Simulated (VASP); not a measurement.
A run of VASP 6.6.1 is set up as follows.

The input INCAR:

```
SYSTEM = Al
ALGO     = Normal         ! electronic algorithm
EDIFF    = 1E-8           ! SCF threshold, eV
ENCUT    = 400            ! plane-wave cutoff, eV
GGA      = PS             ! functional
GGA_COMPAT= .False.      
ISIF     = 2              ! what is computed and relaxed
ISMEAR   = -1             ! smearing method
LASPH    = .True.         ! aspherical terms in the spheres
LCHARG   = .False.        ! write CHGCAR
LEFG     = .True.       
LREAL    = .False.        ! projectors in reciprocal space
LWAVE    = .False.        ! write WAVECAR
NBANDS   = 8              ! bands
NELM     = 120            ! most SCF steps
PREC     = Accurate       ! precision mode
SIGMA    = 0.05           ! smearing width, eV
```

KPOINTS

```
k-points
0
Gamma
  14 14 14
  0 0 0
```

File POSCAR:

```
Al
1.0
    0.0000000000      2.0644596000      2.0239800000
    2.0644596000      0.0000000000      2.0239800000
    2.0644596000      2.0644596000      0.0000000000
Al
1
Direct
    0.0000000000      0.0000000000      0.0000000000
```

Potentials or basis: VASP PAW PBE potentials, release 64 (Al).

Command:

```sh
$ cat potpaw_PBE.64/Al/POTCAR > POTCAR
$ mpirun -np 1 vasp_std > vasp.out
```

(1) Estimate the band gap on the k mesh.

(2) Estimate the pressure.

Answers

(1) zero (an odd number of electrons rules out a gap without spin polarisation).

(2) -4.6 GPa.

Caveat: the cell differs from its parent crystal (equal xx and yy strain of +2 %); the cell stands under tension; without QUAD_EFG the Cq values of the log hold for a quadrupole moment of 1 mb, not for the nuclei; the PAW data sets were made with another functional, which shifts forces and pressure a little.

Time and hardware: the VASP run behind this took 12 s of wall time on one MPI rank of Intel Xeon 8481C. The host was shared, so the time is rough.
